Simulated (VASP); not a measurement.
**Rh: single point with LDA**

The system is Rh.

```xyz
1
Lattice="0.0000 1.9016 1.9016 1.8445 0.0000 1.9016 1.8445 1.9016 0.0000" Properties=species:S:1:pos:R:3 pbc="T T T"
Rh    0.0000    0.0000    0.0000
```

```yaml
Program: VASP 6.6.1
Task: single point
Functional: LDA
Potentials_or_basis: VASP PAW LDA potentials, release 64 (Rh_pv)
Cutoff: 500 eV
k_mesh: 22 × 22 × 22
Occupations: gaussian, width 0.15 eV
Spin: no spin polarisation
```

```
Pressure               : -1.6 GPa
Band gap on the k mesh : zero (an odd number of electrons rules out a gap without spin polarisation)
```

Stress tensor (GPa, compression positive):
```
 3.72  0.00  0.00
 0.00 -4.19  0.00
 0.00  0.00 -4.19
```

Levels at points of the mesh, in eV from the Fermi level:
```tsv
k point	band 3	band 4	band 5	band 6	band 7	band 8	band 9	band 10	band 11	band 12
(0.00, 0.00, 0.00)	-46.20	-8.25	-3.36	-3.36	-3.03	-1.24	-0.83	15.94	20.27	21.18
(0.50, 0.00, 0.00)	-46.30	-6.43	-3.51	-3.14	0.53	0.67	0.71	8.91	15.44	20.27
(0.50, 0.50, 0.00)	-46.48	-6.63	-6.25	0.60	0.89	1.18	3.03	12.35	13.40	13.77
(0.00, 0.50, 0.50)	-46.55	-6.64	-6.28	0.59	1.07	1.07	3.70	13.02	13.02	13.23
```

Run time: 79 s on 1 thread of Intel(R) Xeon(R) Processor (Emerald Rapids) (shared host), peak memory 0.23 GiB.

Caveat: the stress differs along the axes, from -4 to 4 GPa.
